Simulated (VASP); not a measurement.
# LiNbO3 (P1) in VASP: notebook

The runs below take LiNbO3 through single point, with LDA.

All numbers are computed with VASP 6.6.1; they aren't measurements. Logs are shortened: lines on timing, memory, paths and dates and some standing lists are left out, and cuts for length are marked.

### 1 The cell of the first run

The typed cell holds 10 atoms: a = 5.401 Å, b = 5.401 Å, c = 5.401 Å, α = 56.64°, β = 56.64°, γ = 56.64°.

### 2 Single point, LDA (atom 5 (O) moved +0.175 Å along Cartesian [1 1 0])

INCAR

```
  PREC = Accurate
  ENCUT = 520
  EDIFF = 1E-7
  ISMEAR = 0
  SIGMA = 0.05
  LREAL = False
  LASPH = True
  NELM = 100
  ALGO = Normal
  ISIF = 2
  LWAVE = False
  LCHARG = False
  NBANDS = 45
```

KPOINTS

```
regular mesh
0
Gamma
  6 6 6
```

POSCAR

```
LiNbO3
1.0
    2.5620337041      1.4791908488      4.5184286557
   -2.5620337041      1.4791908488      4.5184286557
    0.0000000000     -2.9583816974      4.5184286558
Li Nb O
2 2 6
Direct
    0.2500000000      0.2500000000      0.2500000000
    0.7500000000      0.7500000000      0.7500000000
    0.0000000000      0.0000000000      0.0000000000
    0.5000000000      0.5000000000      0.5000000000
    0.1635263843      0.3643590610      0.7221145547
    0.7500000000      0.1254341576      0.3745658424
    0.3745658424      0.7500000000      0.1254341576
    0.8745658424      0.6254341576      0.2500000000
    0.2500000000      0.8745658424      0.6254341576
    0.6254341576      0.2500000000      0.8745658424
```

Potentials or basis: VASP PAW LDA potentials, release 64 (Li_sv, Nb_sv, O).

Command:

```bash
cat potpaw_LDA.64/Li_sv/POTCAR potpaw_LDA.64/Nb_sv/POTCAR potpaw_LDA.64/O/POTCAR > POTCAR
mpirun -np 1 vasp_std > vasp.out
```

OUTCAR:

```text
PREC = Accurate
   ENCUT = 520
   EDIFF = 1E-7
   ISMEAR = 0
   LREAL = False
   LASPH = True
   NELM = 100
   ISIF = 2

 ion  position               nearest neighbor table
   1  0.250  0.250  0.250-   9 1.92  10 1.92   8 1.92
   2  0.750  0.750  0.750-   6 1.92   7 1.92   5 2.05
   3  0.000  0.000  0.000-   8 1.97   7 1.97  10 1.97   9 1.97   6 1.97   5 2.03
   4  0.500  0.500  0.500-   5 1.84   8 1.97   6 1.97   9 1.97   7 1.97  10 1.97
   5  0.164  0.364  0.722-   4 1.84   3 2.03   2 2.05
   6  0.750  0.125  0.375-   2 1.92   4 1.97   3 1.97
   7  0.375  0.750  0.125-   2 1.92   3 1.97   4 1.97
   8  0.875  0.625  0.250-   1 1.92   3 1.97   4 1.97
   9  0.250  0.875  0.625-   1 1.92   4 1.97   3 1.97
  10  0.625  0.250  0.875-   1 1.92   3 1.97   4 1.97

  LATTYP: Found a trigonal (rhomboedric) cell.
 ALAT       =     5.4007610376
 COS(alpha) =     0.5499199643

  Lattice vectors:

 A1 = (   2.5620337041,   1.4791908488,   4.5184286557)
 A2 = (  -2.5620337041,   1.4791908488,   4.5184286557)
 A3 = (   0.0000000000,  -2.9583816974,   4.5184286558)

Analysis of symmetry for initial positions (statically):
=====================================================================
 Subroutine PRICEL returns:
 Original cell was already a primitive cell.

 Routine SETGRP: Setting up the symmetry group for a
 trigonal (rhombohedral) supercell.

 Subroutine GETGRP returns: Found  1 space group operations
 (whereof  1 operations were pure point group operations)
 out of a pool of 12 trial point group operations.

The static configuration has the point symmetry C_1 .

Analysis of symmetry for dynamics (positions and initial velocities):
=====================================================================
 Subroutine PRICEL returns:
 Original cell was already a primitive cell.

 Routine SETGRP: Setting up the symmetry group for a
 trigonal (rhombohedral) supercell.

 Subroutine GETGRP returns: Found  1 space group operations
 (whereof  1 operations were pure point group operations)
 out of a pool of 12 trial point group operations.

The dynamic configuration has the point symmetry C_1 .

 Subroutine INISYM returns: Found  1 space group operations
 (whereof  1 operations are pure point group operations),
 and found     1 'primitive' translations

----------------------------------------------------------------------------------------

                                     Primitive cell

  volume of cell :     102.7419

  direct lattice vectors                    reciprocal lattice vectors
     2.562033704  1.479190849  4.518428656     0.195157464  0.112674214  0.073771959
    -2.562033704  1.479190849  4.518428656    -0.195157464  0.112674214  0.073771959
     0.000000000 -2.958381697  4.518428656     0.000000000 -0.225348429  0.073771959

  length of vectors
     5.400761038  5.400761038  5.400761038     0.237116461  0.237116461  0.237116461

  position of ions in fractional coordinates (direct lattice)
     0.250000000  0.250000000  0.250000000
     0.750000000  0.750000000  0.750000000
     0.000000000  0.000000000  0.000000000
     0.500000000  0.500000000  0.500000000
     0.163526384  0.364359061  0.722114555
     0.750000000  0.125434158  0.374565842
     0.374565842  0.750000000  0.125434158
     0.874565842  0.625434158  0.250000000
     0.250000000  0.874565842  0.625434158
     0.625434158  0.250000000  0.874565842

  ion indices of the primitive-cell ions
   primitive index   ion index
                 1           1
                 2           2
                 3           3
                 4           4
                 5           5
                 6           6
                 7           7
                 8           8
                 9           9
                10          10

----------------------------------------------------------------------------------------

 KPOINTS: regular mesh

Automatic generation of k-mesh.
 Grid dimensions read from file:
 generate k-points for:    6    6    6

 Generating k-lattice:

  Cartesian coordinates                     Fractional coordinates (reciprocal lattice)
     0.032526244  0.018779036  0.012295326     0.166666667 -0.000000000  0.000000000
    -0.032526244  0.018779036  0.012295326    -0.000000000  0.166666667  0.000000000
     0.000000000 -0.037558071  0.012295326     0.000000000  0.000000000  0.166666667

  Length of vectors
     0.039519410  0.039519410  0.039519410

  Shift w.r.t. Gamma in fractional coordinates (k-lattice)
     0.000000000  0.000000000  0.000000000

 Subroutine IBZKPT returns following result:
 ===========================================

 Found    112 irreducible k-points:

 Following reciprocal coordinates:
            Coordinates               Weight
  0.000000  0.000000  0.000000      1.000000
  0.166667 -0.000000  0.000000      2.000000
 -0.000000  0.166667  0.000000      2.000000
  0.000000  0.000000  0.166667      2.000000
  0.333333 -0.000000  0.000000      2.000000
 -0.000000  0.333333  0.000000      2.000000
[... 16 lines left out ...]
 -0.166667  0.500000  0.000000      2.000000
  0.166667  0.000000  0.500000      2.000000
 [... further k-points ...]
   k-points           NKPTS =    112   k-points in BZ     NKDIM =    112   number of bands    NBANDS=     45
   number of dos      NEDOS =    301   number of ions     NIONS =     10
   total plane-waves  NPLWV =  64000
   dimension x,y,z NGX =    40 NGY =   40 NGZ =   40
   dimension x,y,z NGXF=    80 NGYF=   80 NGZF=   80
   ions per type =               2   2   6
   NGX,Y,Z   is equivalent  to a cutoff of  12.31, 12.31, 12.31 a.u.
   NGXF,Y,Z  is equivalent  to a cutoff of  24.63, 24.63, 24.63 a.u.
 SYSTEM =  unknown system
   PREC   = accura    normal or accurate (medium, high low for compatibility)
   ISTART =      0    job   : 0-new  1-cont  2-samecut
   ICHARG =      2    charge: 1-file 2-atom 10-const
   ISPIN  =      1    spin polarized calculation?
   LNONCOLLINEAR =      F non collinear calculations
   LSORBIT =      F    spin-orbit coupling
   LASPH  =      T    aspherical Exc in radial PAW
   ENCUT  =  520.0 eV  38.22 Ry    6.18 a.u.  10.04 10.04 10.04*2*pi/ulx,y,z
   NELM   =    100;   NELMIN=  2; NELMDL= -5     # of ELM steps
   EDIFF  = 0.1E-06   stopping-criterion for ELM
   LREAL  =      F    real-space projection
   EDIFFG = 0.1E-05   stopping-criterion for IOM
   NSW    =      0    number of steps for IOM
   IBRION =     -1    ionic relax: 0-MD 1-quasi-New 2-CG
   NFREE  =      0    steps in history (QN), initial steepest desc. (CG)
   ISIF   =      2    stress and relaxation
   ISYM   =      2    0-nonsym 1-usesym 2-fastsym
   POTIM  = 0.5000    time-step for ionic-motion
   TEBEG  =    0.0;   TEEND  =   0.0 temperature during run
   PSTRESS=    0.0 pullay stress
   NELECT =      68.0000    total number of electrons
   NUPDOWN=      -1.0000    fix difference up-down
   EMIN   =  10.00;   EMAX   =-10.00  energy-range for DOS
   EFERMI =   0.00;   METHOD = LEGACY
   ISMEAR =     0;   SIGMA  =   0.05  broadening in eV -4-tet -1-fermi 0-gaus
   EFERMI_NEDOS =   21; number of points for ismear=-14 and -15
   IALGO  =     38    algorithm
   IMIX   =      4    mixing-type and parameters
     AMIX     =   0.40;   BMIX     =  1.00
     AMIX_MAG =   1.60;   BMIX_MAG =  1.00
  volume/ion in A,a.u.               =      10.27        69.33
  Fermi-wavevector in a.u.,A,eV,Ry     =   1.426687  2.696047 27.693767  2.035434
  Thomas-Fermi vector in A             =   2.546937
   LORBIT       =      0    0 simple, 1 ext, 2 COOP (PROOUT), +10 PAW based schemes
   GGA     = CA    functional components
   LHFCALC =     F    Hartree Fock is set to
   AEXX    =    0.0000 exact exchange contribution
   IVDW    =     0    specifies the selected vdW correction
   LEPSILON=     F    determine dielectric tensor
   LRPA    =     F    only Hartree local field effects (RPA)
 non-spin polarized calculation
 Gauss-broadening in eV      SIGMA  =   0.05
  energy-cutoff  :      520.00
  volume of cell :      102.74
 maximum number of plane-waves:      2804
   NGX = 21   NGY = 21   NGZ = 21

 number of electron      67.9999982 magnetization

 Free energy of the ion-electron system (eV)
  ---------------------------------------------------
  ext. energy  EPLUGINS =         0.00000000
  ---------------------------------------------------
  free energy    TOTEN  =       -87.15027647 eV

  energy without entropy =      -87.15027647  energy(sigma->0) =      -87.15027647

 E-fermi :   4.1655     XC(G=0): -11.4955

 val. band max:        3.8234081131   @ k =   0.0000  -0.1667   0.1667
 cond. band min:       6.4023596268   @ k =  -0.0000   0.5000   0.5000
 fundamental gap:      2.5789515137
 Fermi energy:         4.1654577628

 k-point     1 :       0.0000    0.0000    0.0000
  band No.  band energies     occupation
      1     -50.2117      2.00000
      2     -49.9659      2.00000
      3     -37.9867      2.00000
      4     -37.7314      2.00000
      5     -26.6675      2.00000
      6     -26.6253      2.00000
[... 37 lines left out ...]
     44      14.7269      0.00000
     45      14.8260      0.00000

 k-point     2 :       0.1667   -0.0000    0.0000
  band No.  band energies     occupation
      1     -50.2116      2.00000
      2     -49.9659      2.00000
      3     -37.9867      2.00000
      4     -37.7314      2.00000
      5     -26.6546      2.00000
      6     -26.6177      2.00000
[... 37 lines left out ...]
     44      14.5944      0.00000
     45      14.8524      0.00000

 k-point     3 :      -0.0000    0.1667    0.0000
  band No.  band energies     occupation
      1     -50.2116      2.00000
      2     -49.9659      2.00000
      3     -37.9867      2.00000
      4     -37.7314      2.00000
      5     -26.6543      2.00000
      6     -26.6178      2.00000
[... 997 lines left out ...]
     44      13.4431      0.00000
     45      13.8721      0.00000

 k-point    24 :       0.1667    0.0000    0.5000
  band No.  band energies     occupation
      1     -50.2113      2.00000
      2     -49.9662      2.00000
      3     -37.9867      2.00000
      4     -37.7314      2.00000
      5     -26.6280      2.00000
      6     -26.6046      2.00000
[... 37 lines left out ...]
     44      13.6160      0.00000
     45      14.0522      0.00000

 [... further k-points ...]

------------------------ aborting loop because EDIFF is reached ----------------------------------------

  FORCE on cell =-STRESS in cart. coord.  units (eV):
  Direction    XX          YY          ZZ          XY          YZ          ZX
  --------------------------------------------------------------------------------------
  -------------------------------------------------------------------------------------
  Total        1.1127297      2.4083220      1.5642813      0.8153866      1.5182219      0.6102463
  in kB       17.3521202     37.5558331     24.3937013     12.7152939     23.6754420      9.5162977
  external PRESSURE =      26.4338849 kB  Pullay stress =       0.0000000 kB

 VOLUME and BASIS-vectors are now :
 -----------------------------------------------------------------------------
  energy-cutoff  :      520.00
  volume of cell :      102.74
      direct lattice vectors                 reciprocal lattice vectors
     2.562033704  1.479190849  4.518428656     0.195157464  0.112674214  0.073771959
    -2.562033704  1.479190849  4.518428656    -0.195157464  0.112674214  0.073771959
     0.000000000 -2.958381697  4.518428656     0.000000000 -0.225348429  0.073771959

 POSITION                                       TOTAL-FORCE (eV/Angst)
 -----------------------------------------------------------------------------------
      0.00000      0.00000      3.38882         0.020142     -0.020185      0.068908
      0.00000      0.00000     10.16646         0.081772      0.052651      0.007601
      0.00000      0.00000      0.00000         0.254854     -0.445436     -0.286181
      0.00000      0.00000      6.77764         0.135600      0.999362      0.774509
     -0.51454     -1.35545      5.64804        -1.231948     -2.242908     -1.400493
      1.60016      0.18683      5.64804         0.587204      0.617763     -0.167190
     -0.96187      1.29237      5.64804        -0.200266      0.359705     -0.092871
      0.63828      1.47919      7.90725         0.233322      0.789450      0.481515
     -1.60016     -0.18683      7.90725        -0.153644     -0.079082      0.095115
      0.96187     -1.29237      7.90725         0.272964     -0.031318      0.519086
 -----------------------------------------------------------------------------------
    total drift:                               -0.000058      0.000088     -0.000088

  FREE ENERGIE OF THE ION-ELECTRON SYSTEM (eV)
  ---------------------------------------------------
  free  energy   TOTEN  =       -87.1502764677 eV

  energy  without entropy=      -87.1502764677  energy(sigma->0) =      -87.15027647
```

Run time: 15 min. Hardware: 1 thread of Intel Xeon Platinum 8259CL at 2.50GHz (Skylake/Cascade Lake), shared host; peak memory 0.48 GiB.

What came out:

```
Free energy            : -87.1503 eV
Largest force          : 2.917 eV/Å
Band gap on the k mesh : 2.58 eV (least direct gap 2.71 eV)
```

Forces in eV/Å, atoms in the order of the input:
```
Li   0.020 -0.020  0.069
Li   0.082  0.053  0.008
Nb   0.255 -0.445 -0.286
Nb   0.136  0.999  0.775
O   -1.232 -2.243 -1.400
O    0.587  0.618 -0.167
O   -0.200  0.360 -0.093
O    0.233  0.789  0.482
O   -0.154 -0.079  0.095
O    0.273 -0.031  0.519
```

Caveat: the cell differs from its parent crystal (atom 5 (O) moved +0.175 Å along Cartesian [1 1 0]); the cutoff is under 1.25 times the usual one of these potentials, so pressure, stress and relaxed cells hold a basis-set (Pulay) error; forces of over 1 eV/Å act on the atoms, so gaps and moduli don't describe the material at rest. A k mesh can miss the band edges.

(Continued in part 2 of 2.)
